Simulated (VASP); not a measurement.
Runs of VASP 6.6.1 on ZnSnP2. Symmetry: P-4m2, No. 115, tetragonal system. The conventional cell has a = 4.005 Å, b = 4.005 Å, c = 5.630 Å, α = 90.00°, β = 90.00°, γ = 90.00°. Within 3.1 Å of Zn (site symmetry -4m2) lie 4 P at 2.38 Å. Within 3.3 Å of Sn (site symmetry -4m2) lie 4 P at 2.52 Å. P (site symmetry 2mm) has 2 Zn at 2.38 Å and 2 Sn at 2.52 Å within 3.1 Å. 

| level | potentials or basis | k mesh | cutoff (eV) | gap on the mesh (eV) | pressure (GPa) | largest force (eV/Å) |
| --- | --- | --- | --- | --- | --- | --- |
| PBE | VASP PAW PBE potentials, release 64 (Zn, Sn_d, P) | 4 × 4 × 2 | 500 | (a) | 2.1 | 0.06 |
| PBE | VASP PAW PBE potentials, release 64 (Zn, Sn_d, P) | 6 × 6 × 4 | 500 | (c) | 2.0 | 0.07 |
| LDA | VASP PAW LDA potentials, release 64 (Zn, Sn_d, P) | 4 × 4 × 2 | 500 | 0.41 | -2.7 | 0.14 |
| r2SCAN | VASP PAW PBE potentials, release 64 (Zn, Sn_d, P) | 4 × 4 × 2 | 550 | (b) | 0.0 | 0.03 |

Alike in all rows: task single point; no spin polarisation; cell as given; smearing gaussian 0.01 eV.

Question: Estimate the missing entries.

Answer: (a) 0.56; (b) 0.86; (c) 0.57.

Caveats: some runs use coarse meshes; spin-orbit coupling is left out, which moves the levels of the heavy elements; semilocal functionals underestimate gaps, and a narrow one can read as zero (at least some runs); the PAW data sets were made with another functional, which shifts forces and pressure a little (at least some runs).

A k mesh can miss the band edges, and the runs leave out spin-orbit coupling on Sn.

Wall-clock times with 4 atoms in the input: LDA single point, 22 s; PBE single point (2 runs), 25 to 52 s each; r2SCAN single point, 88 s. They ran on one MPI rank of Intel Xeon Platinum 8259CL (Skylake/Cascade Lake). Launch command: `mpirun -np 1 vasp_std > vasp.out`. The times give a sense of scale, and aren't a controlled comparison. The hosts were shared, so the times are rough.
